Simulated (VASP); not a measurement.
Set up this calculation in VASP 6.6.1, as the native input.

```
Task                   : single point
Functional             : PBE
Potentials or basis    : VASP PAW PBE potentials, release 64 (Sn_d, As)
Cutoff                 : 500 eV
k mesh                 : 6 × 6 × 6
Occupations            : gaussian, width 0.1 eV
Spin                   : no spin polarisation
Dipole correction      : no
Further INCAR settings : ALGO = Normal; EDIFF = 1e-06; NBANDS = 24
```

The structure of Sn2As lies in POSCAR:

```
Sn2As
1.0
   -2.2635090307      2.2635090307      3.7123875618
    2.2635090307     -2.2635090307      3.7123875618
    2.2635090307      2.2635090307     -3.7123875618
Sn As
2 1
Direct
    0.5930000000      0.5930000000      0.0000000000
    0.4070000000      0.4070000000      0.0000000000
    0.0000000000      0.0000000000      0.0000000000
```

These files were run (other wordings do the same):

INCAR

```
SYSTEM = Sn2As
ALGO = Normal ; EDIFF = 1E-6
ENCUT = 500 ; GGA = PE
GGA_COMPAT = .FALSE. ; ISIF = 2
ISMEAR = 0 ; LASPH = .TRUE.
LCHARG = .FALSE. ; LREAL = .FALSE.
LWAVE = .FALSE. ; NBANDS = 24
NELM = 120 ; PREC = Accurate
SIGMA = 0.1
```

KPOINTS

```
k-points
0
G
  6 6 6
  0 0 0
```

Potentials or basis: VASP PAW PBE potentials, release 64 (Sn_d, As).

Run with:

```console
$ cat potpaw_PBE.64/Sn_d/POTCAR potpaw_PBE.64/As/POTCAR > POTCAR
$ mpirun -np 1 vasp_std > vasp.out
```

Results of the run:

```
Pressure               : 92.1 GPa
Largest force          : 91.634 eV/Å
Band gap on the k mesh : zero (an odd number of electrons rules out a gap without spin polarisation)
```

Caveat: atoms lie so close that the PAW spheres overlap strongly, which falsifies energies and pressures; the stress differs along the axes, from 2 to 272 GPa; spin-orbit coupling is left out, which moves the levels of the heavy elements; forces of over 1 eV/Å act on the atoms, so gaps and moduli don't describe the material at rest.

Wall time 32 s on 1 thread of Intel Xeon 8481C, on a shared host, peak memory 0.22 GiB.
